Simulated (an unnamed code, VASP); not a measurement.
**Ir: VASP beside the unnamed code**

INCAR

```
PREC = Accurate ; ENCUT = 500
EDIFF = 1E-6 ; ISMEAR = -1
SIGMA = 0.1 ; LREAL = False
LASPH = True ; NELM = 120
ALGO = Normal ; ISIF = 2
LWAVE = False ; LCHARG = True
LELF = True ; LVHAR = True
NBANDS = 10 ; GGA_COMPAT = False
```

File KPOINTS:

```
regular mesh
0
Gamma
  23 23 23
```

Contents of POSCAR:

```
Ir
1.0
    0.0000000000      1.9556236705      1.9556236705
    1.9556236705      0.0000000000      1.9556236705
    1.9556236705      1.9556236705      0.0000000000
Ir
1
Direct
    0.0000000000      0.0000000000      0.0000000000
```

Input for the unnamed code:

```yaml
crystal:
  lattice:
    - [0.0, 1.9556236705, 1.9556236705]
    - [1.9556236705, 0.0, 1.9556236705]
    - [1.9556236705, 1.9556236705, 0.0]
  atoms:
    - { symbol: Ir, position: [0.0, 0.0, 0.0] }
hamiltonian:
  xc: lda
  pseudopotentials:
    kind: paw
    paw:
      Ir: "pseudopotentials/Ir.paw"
basis:
  ecutwfc: 420
  fft_grid_basis: typed
kpoints:
  mp_grid: { grid: [23, 23, 23], shift: [0, 0, 0] }
magnetization:
  spin_polarized: false
scf:
  occupations: { method: fermi_dirac, width: 0.1 }
output:
  stress: true
```

Alike in both runs: task single point; functional LDA; k mesh 23 × 23 × 23; occupations fermi-dirac, width 0.1 eV; no spin polarisation.

```csv
,VASP,unnamed code
version,VASP 6.6.1,unnamed code
potentials or method,"VASP PAW LDA potentials, release 64 (Ir), cutoff 500 eV","plane waves (420 eV) with PAW, scalar-relativistic"
valence electrons in the cell,9,17
```

```csv
,VASP,unnamed code,unnamed code less VASP
pressure (GPa),-23.9,-25.7,-1.81
```

LDA's correlation is that of Perdew and Zunger in VASP and of Perdew and Wang (1992) in the unnamed code. VASP's potentials hold 9 valence electrons a cell and the unnamed code's 17, so a difference there can come from the potentials and not from the codes.

Spin-orbit coupling is off throughout.
